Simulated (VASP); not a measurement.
# SiTe: single point with r2SCAN

The system is SiTe.

```
CELL_PARAMETERS angstrom
7.30476 0.00000 0.00000
0.00000 3.89069 0.00000
0.00000 0.00000 5.64833
ATOMIC_POSITIONS crystal
Si 0.07030 0.25000 0.82670
Si 0.42970 0.75000 0.32670
Si 0.57030 0.25000 0.67330
Si 0.92970 0.75000 0.17330
Te 0.17160 0.25000 0.37428
Te 0.32840 0.75000 0.87428
Te 0.67160 0.25000 0.12572
Te 0.82840 0.75000 0.62572
```

```
Program             : VASP 6.6.1
Task                : single point
Functional          : r2SCAN
Potentials or basis : VASP PAW PBE potentials, release 64 (Si, Te)
Cutoff              : 550 eV
k mesh              : 4 × 7 × 5
Occupations         : gaussian, width 0.0547 eV
Spin                : no spin polarisation
```

```json
{"Pressure": "12.8 GPa", "Largest force": "0.139 eV/Å", "Band gap on the k mesh": "zero (bands 20 and 21 overlap by 0.60 eV)"}
```

Forces in eV/Å, atoms in the order of the input:
```
Si   0.079  0.000 -0.043
Si  -0.079  0.000 -0.043
Si   0.079  0.000  0.043
Si  -0.079  0.000  0.043
Te   0.106  0.000 -0.089
Te  -0.106  0.000 -0.089
Te   0.106  0.000  0.089
Te  -0.106  0.000  0.089
```

Stress tensor (GPa, compression positive):
```
12.98  0.00  0.00
 0.00 12.39  0.00
 0.00  0.00 13.17
```

Levels at points of the mesh, in eV from the Fermi level:
```
           k point  band 18  band 19  band 20  band 21  band 22  band 23
(0.00, 0.00, 0.00)    -1.37    -0.89    -0.73    -0.26     1.62     1.95
(0.50, 0.00, 0.00)    -1.62     0.25     0.25     1.41     1.41     2.36
```

Wall time 7.7 min on 1 thread of Intel(R) Xeon(R) Platinum 8259CL CPU @ 2.50GHz (Skylake/Cascade Lake) (shared host), peak memory 0.39 GiB.

Caveat: the cell stands under pressure; the PAW data sets were made with another functional, which shifts forces and pressure a little; spin-orbit coupling is left out, which moves the levels of the heavy elements.
